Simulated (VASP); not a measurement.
Here is a VASP 6.6.1 calculation.

The input INCAR:

```
ALGO = Normal
EDIFF = 1E-8
ENCUT = 600
GGA = PE
GGA_COMPAT = F
IBRION = 6
ISIF = 3
ISMEAR = 1
LASPH = T
LCHARG = F
LREAL = F
LWAVE = F
NELM = 120
NFREE = 2
NSW = 1
POTIM = 0.015
PREC = Accurate
SIGMA = 0.1
```

Contents of KPOINTS:

```
k-points
0
Gamma
  17 17 17
```

Contents of POSCAR:

```
TaC
1.0
    3.1437970000      0.0000000000      0.0000000000
    1.5718985000      2.7226080663      0.0000000000
    1.5718985000      0.9075360221      2.5668995016
Ta C
1 1
Direct
    0.0000000000      0.0000000000      0.0000000000
    0.5000000000      0.5000000000      0.5000000000
```

Potentials or basis: VASP PAW PBE potentials, release 64 (Ta_pv, C).

Command:

```bash
$ cat potpaw_PBE.64/Ta_pv/POTCAR potpaw_PBE.64/C/POTCAR > POTCAR
$ mpirun -np 1 vasp_std > vasp.out
```

(1) What does it give for the Voigt bulk modulus?

(2) What does it give for the highest phonon frequency at Γ?

Answers

(1) 355 GPa.

(2) 559 cm⁻¹.

Note on the elastic constants: the cell is under a pressure of 7.4 GPa, the mean of the first three numbers on the first "in kB" line of OUTCAR. With IBRION = 6, VASP's tables follow a convention in which the nine constants of the upper-left block (C11, C12, …, C33) lack the cell's pressure, while stability, moduli and sound speeds follow from the slopes of stress against strain, which include it. So 7.4 GPa was added to those nine, and the others, such as C44, are unchanged. That makes C11 612 GPa in place of 605, and the Voigt bulk modulus 355 GPa in place of 348.

Caveat: the cell is under stress, which shifts elastic constants.

Run time: the PBE elastic-constant run behind this (2 atoms in its input) took 38 min (wall time) on one MPI rank of Intel Xeon 6975P-C (Granite Rapids). The host was shared, so the time is rough.
